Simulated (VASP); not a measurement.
## Co: single point with PBE

Co:

```
Co
1.0
     2.49371    0.00000    0.00000
    -1.24686    2.15962    0.00000
     0.00000    0.00000    4.03275
Co
2
Direct
  0.33333 0.66667 0.25000
  0.66667 0.33333 0.75000
```

```json
{"Program": "VASP 6.6.1", "Task": "single point", "Functional": "PBE", "Potentials or basis": "VASP PAW PBE potentials, release 64 (Co)", "Cutoff": "600 eV", "k mesh": "21 × 21 × 10", "Occupations": "gaussian, width 0.1 eV", "Spin": "collinear spin, ferromagnetic start", "Starting moments": "[1.78, 1.78] μB", "Dipole correction": "no", "Further INCAR settings": "ALGO = Normal; EDIFF = 1e-06; NBANDS = 20"}
```

The pressure is -0.9 GPa and the net moment is 3.21 μB per cell. The site moments are Co +1.62 μB and the valence electrons inside the program's atomic spheres are Co 8.27.

Stress tensor (GPa, compression positive):
```
-0.84  0.00  0.00
 0.00 -0.84  0.00
 0.00  0.00 -0.97
```

Levels at points of the mesh, in eV from the Fermi level:
Spin up:
```csv
k point,band 9,band 10,band 11,band 12,band 13,band 14
"(0.00, 0.00, 0.00)",-1.93,-0.83,-0.83,-0.06,6.36,21.98
"(0.00, 0.00, 0.50)",-1.14,-1.14,-1.14,-1.14,15.02,15.02
```
Spin down:
```csv
k point,band 5,band 6,band 7,band 8,band 9,band 10
"(0.00, 0.00, 0.00)",-0.95,-0.58,-0.58,-0.16,-0.16,-0.13
"(0.00, 0.00, 0.50)",-1.01,-1.01,-1.01,-1.01,0.71,0.71
```

Wall time 5.4 min on 1 thread of Oxide Virtual Turin-like Processor (shared host), peak memory 0.28 GiB.
